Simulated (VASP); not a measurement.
# H2 in VASP: single point with PBEsol

Aim: the single point of H2 with PBEsol.

Everything below comes from runs of VASP 6.6.1. Logs are shortened: lines on timing, memory, paths and dates and some standing lists are left out, and cuts for length are marked.

**1. The cell of the first run**

The cell holds a molecule in a box, 2 atoms: a = 9.000 Å, b = 9.500 Å, c = 10.000 Å, α = 90.00°, β = 90.00°, γ = 90.00°.

**2. Single point, PBEsol**

File INCAR:

```
SYSTEM = H
PREC     = Accurate       ! precision mode
ENCUT    = 400            ! plane-wave cutoff, eV
EDIFF    = 1E-6           ! SCF threshold, eV
ISMEAR   = -1             ! smearing method
SIGMA    = 0.05           ! smearing width, eV
LREAL    = .False.        ! projectors in reciprocal space
LASPH    = .True.         ! aspherical terms in the spheres
NELM     = 120            ! most SCF steps
ALGO     = Normal         ! electronic algorithm
ISIF     = 2              ! what is computed and relaxed
LWAVE    = .False.        ! write WAVECAR
LCHARG   = .True.         ! write CHGCAR
GGA      = PS             ! functional
LELF     = .True.         ! ELF
LVHAR    = .True.       
NBANDS   = 8              ! bands
GGA_COMPAT= .False.      
NELMDL   = -8
```

File KPOINTS:

```
Automatic mesh
0
Gamma
  1 1 1
  0 0 0
```

File POSCAR:

```
H
1.0
    9.0000000000      0.0000000000      0.0000000000
    0.0000000000      9.5000000000      0.0000000000
    0.0000000000      0.0000000000     10.0000000000
H
2
Direct
    0.5000000000      0.5000000000      0.4621106377
    0.5000000000      0.5000000000      0.5378893623
```

Potentials or basis: VASP PAW PBE potentials, release 64 (H).

On the command line:

```sh
$ cat potpaw_PBE.64/H/POTCAR > POTCAR
$ mpirun -np 1 vasp_gam > vasp.out
```

OUTCAR:

```text
SYSTEM = H
   PREC = Accurate
   ENCUT = 400
   EDIFF = 1E-6
   ISMEAR = -1
   LREAL = .False.
   LASPH = .True.
   NELM = 120
   ISIF = 2
   GGA = PS
   NELMDL = -8

 ion  position               nearest neighbor table
   1  0.500  0.500  0.462-   2 0.76
   2  0.500  0.500  0.538-   1 0.76

  LATTYP: Found a simple orthorhombic cell.
 ALAT       =     9.0000000000
 B/A-ratio  =     1.0555555556
 C/A-ratio  =     1.1111111111

  Lattice vectors:

 A1 = (   9.0000000000,   0.0000000000,   0.0000000000)
 A2 = (   0.0000000000,   9.5000000000,   0.0000000000)
 A3 = (   0.0000000000,   0.0000000000,  10.0000000000)

Analysis of symmetry for initial positions (statically):
=====================================================================
 Subroutine PRICEL returns:
 Original cell was already a primitive cell.

 Routine SETGRP: Setting up the symmetry group for a
 simple orthorhombic supercell.

 Subroutine GETGRP returns: Found  8 space group operations
 (whereof  8 operations were pure point group operations)
 out of a pool of  8 trial point group operations.

The static configuration has the point symmetry D_2h.

Analysis of symmetry for dynamics (positions and initial velocities):
=====================================================================
 Subroutine PRICEL returns:
 Original cell was already a primitive cell.

 Routine SETGRP: Setting up the symmetry group for a
 simple orthorhombic supercell.

 Subroutine GETGRP returns: Found  8 space group operations
 (whereof  8 operations were pure point group operations)
 out of a pool of  8 trial point group operations.

The dynamic configuration has the point symmetry D_2h.

 Subroutine INISYM returns: Found  8 space group operations
 (whereof  8 operations are pure point group operations),
 and found     1 'primitive' translations

----------------------------------------------------------------------------------------

                                     Primitive cell

  volume of cell :     855.0000

  direct lattice vectors                    reciprocal lattice vectors
     9.000000000  0.000000000  0.000000000     0.111111111  0.000000000  0.000000000
     0.000000000  9.500000000  0.000000000     0.000000000  0.105263158  0.000000000
     0.000000000  0.000000000 10.000000000     0.000000000  0.000000000  0.100000000

  length of vectors
     9.000000000  9.500000000 10.000000000     0.111111111  0.105263158  0.100000000

  position of ions in fractional coordinates (direct lattice)
     0.500000000  0.500000000  0.462110638
     0.500000000  0.500000000  0.537889362

  ion indices of the primitive-cell ions
   primitive index   ion index
                 1           1
                 2           2

----------------------------------------------------------------------------------------

 KPOINTS: Automatic mesh

Automatic generation of k-mesh.
 Grid dimensions read from file:
 generate k-points for:    1    1    1

 Generating k-lattice:

  Cartesian coordinates                     Fractional coordinates (reciprocal lattice)
     0.111111111  0.000000000  0.000000000     1.000000000  0.000000000  0.000000000
     0.000000000  0.105263158  0.000000000     0.000000000  1.000000000  0.000000000
     0.000000000  0.000000000  0.100000000     0.000000000  0.000000000  1.000000000

  Length of vectors
     0.111111111  0.105263158  0.100000000

  Shift w.r.t. Gamma in fractional coordinates (k-lattice)
     0.000000000  0.000000000  0.000000000

 Subroutine IBZKPT returns following result:
 ===========================================

 Found      1 irreducible k-points:

 Following reciprocal coordinates:
            Coordinates               Weight
  0.000000  0.000000  0.000000      1.000000
   k-points           NKPTS =      1   k-points in BZ     NKDIM =      1   number of bands    NBANDS=      8
   number of dos      NEDOS =    301   number of ions     NIONS =      2
   total plane-waves  NPLWV = 268800
   dimension x,y,z NGX =    60 NGY =   64 NGZ =   70
   dimension x,y,z NGXF=   120 NGYF=  128 NGZF=  140
   ions per type =               2
   NGX,Y,Z   is equivalent  to a cutoff of  11.08, 11.20, 11.64 a.u.
   NGXF,Y,Z  is equivalent  to a cutoff of  22.17, 22.40, 23.27 a.u.
 SYSTEM =  H
   PREC   = accura    normal or accurate (medium, high low for compatibility)
   ISTART =      0    job   : 0-new  1-cont  2-samecut
   ICHARG =      2    charge: 1-file 2-atom 10-const
   ISPIN  =      1    spin polarized calculation?
   LNONCOLLINEAR =      F non collinear calculations
   LSORBIT =      F    spin-orbit coupling
   LASPH  =      T    aspherical Exc in radial PAW
   ENCUT  =  400.0 eV  29.40 Ry    5.42 a.u.  14.68 15.49 16.31*2*pi/ulx,y,z
   NELM   =    120;   NELMIN=  2; NELMDL= -8     # of ELM steps
   EDIFF  = 0.1E-05   stopping-criterion for ELM
   LREAL  =      F    real-space projection
   EDIFFG = 0.1E-04   stopping-criterion for IOM
   NSW    =      0    number of steps for IOM
   IBRION =     -1    ionic relax: 0-MD 1-quasi-New 2-CG
   NFREE  =      0    steps in history (QN), initial steepest desc. (CG)
   ISIF   =      2    stress and relaxation
   ISYM   =      2    0-nonsym 1-usesym 2-fastsym
   POTIM  = 0.5000    time-step for ionic-motion
   TEBEG  =    0.0;   TEEND  =   0.0 temperature during run
   PSTRESS=    0.0 pullay stress
   NELECT =       2.0000    total number of electrons
   NUPDOWN=      -1.0000    fix difference up-down
   EMIN   =  10.00;   EMAX   =-10.00  energy-range for DOS
   EFERMI =   0.00;   METHOD = LEGACY
   ISMEAR =    -1;   SIGMA  =   0.05  broadening in eV -4-tet -1-fermi 0-gaus
   EFERMI_NEDOS =   21; number of points for ismear=-14 and -15
   IALGO  =     38    algorithm
   IMIX   =      4    mixing-type and parameters
     AMIX     =   0.40;   BMIX     =  1.00
     AMIX_MAG =   1.60;   BMIX_MAG =  1.00
  volume/ion in A,a.u.               =     427.50      2884.91
  Fermi-wavevector in a.u.,A,eV,Ry     =   0.217318  0.410672  0.642565  0.047227
  Thomas-Fermi vector in A             =   0.994036
   LORBIT       =      0    0 simple, 1 ext, 2 COOP (PROOUT), +10 PAW based schemes
   GGA     = PS    functional components
   LHFCALC =     F    Hartree Fock is set to
   AEXX    =    0.0000 exact exchange contribution
   IVDW    =     0    specifies the selected vdW correction
   LEPSILON=     F    determine dielectric tensor
   LRPA    =     F    only Hartree local field effects (RPA)
 non-spin polarized calculation
  energy-cutoff  :      400.00
  volume of cell :      855.00
 maximum number of plane-waves:      7758
 NGX is ok and might be reduce to    60

 number of electron       1.9999998 magnetization

 Free energy of the ion-electron system (eV)
  ---------------------------------------------------
  ext. energy  EPLUGINS =         0.00000000
  ---------------------------------------------------
  free energy    TOTEN  =        -6.50353311 eV

  energy without entropy =       -6.50353311  energy(sigma->0) =       -6.50353311

 E-fermi :  -8.9164     XC(G=0):  -0.4283

 val. band max:      -10.1031751037   @ k =   0.0000   0.0000   0.0000
 cond. band min:      -0.1690089057   @ k =   0.0000   0.0000   0.0000
 fundamental gap:      9.9341661980
 Fermi energy:        -8.9164044751

 k-point     1 :       0.0000    0.0000    0.0000
  band No.  band energies     occupation
      1     -10.1032      2.00000
      2      -0.1690      0.00000
      3       0.4257      0.00000
      4       1.0749      0.00000
      5       1.2077      0.00000
      6       1.3626      0.00000
      7       1.5294      0.00000
      8       1.7251      0.00000

------------------------ aborting loop because EDIFF is reached ----------------------------------------

  FORCE on cell =-STRESS in cart. coord.  units (eV):
  Direction    XX          YY          ZZ          XY          YZ          ZX
  --------------------------------------------------------------------------------------
  -------------------------------------------------------------------------------------
  Total       -0.1132425     -0.1107982     -0.1115661     -0.0000000      0.0000000      0.0000000
  in kB       -0.2122041     -0.2076239     -0.2090627     -0.0000000      0.0000000      0.0000000
  external PRESSURE =      -0.2096302 kB  Pullay stress =       0.0000000 kB

 VOLUME and BASIS-vectors are now :
 -----------------------------------------------------------------------------
  energy-cutoff  :      400.00
  volume of cell :      855.00
      direct lattice vectors                 reciprocal lattice vectors
     9.000000000  0.000000000  0.000000000     0.111111111  0.000000000  0.000000000
     0.000000000  9.500000000  0.000000000     0.000000000  0.105263158  0.000000000
     0.000000000  0.000000000 10.000000000     0.000000000  0.000000000  0.100000000

 POSITION                                       TOTAL-FORCE (eV/Angst)
 -----------------------------------------------------------------------------------
      4.50000      4.75000      4.62111         0.000000      0.000000     -0.044478
      4.50000      4.75000      5.37889         0.000000      0.000000      0.044478
 -----------------------------------------------------------------------------------
    total drift:                                0.000000      0.000000      0.000000

  FREE ENERGIE OF THE ION-ELECTRON SYSTEM (eV)
  ---------------------------------------------------
  free  energy   TOTEN  =        -6.5035331057 eV

  energy  without entropy=       -6.5035331055  energy(sigma->0) =       -6.50353311
```

Run time: 28 s. Hardware: 1 thread of Intel Xeon (Emerald Rapids), shared host; peak memory 0.51 GiB.

Results:

* Free energy: -6.5035 eV
* Largest force: 0.044 eV/Å
* Gap between the frontier levels: 9.93 eV

Forces on the atoms (eV/Å):
```
H    0.000  0.000 -0.044
H    0.000  0.000  0.044
```

Caveat: the PAW data sets were made with another functional, which shifts forces and pressure a little.
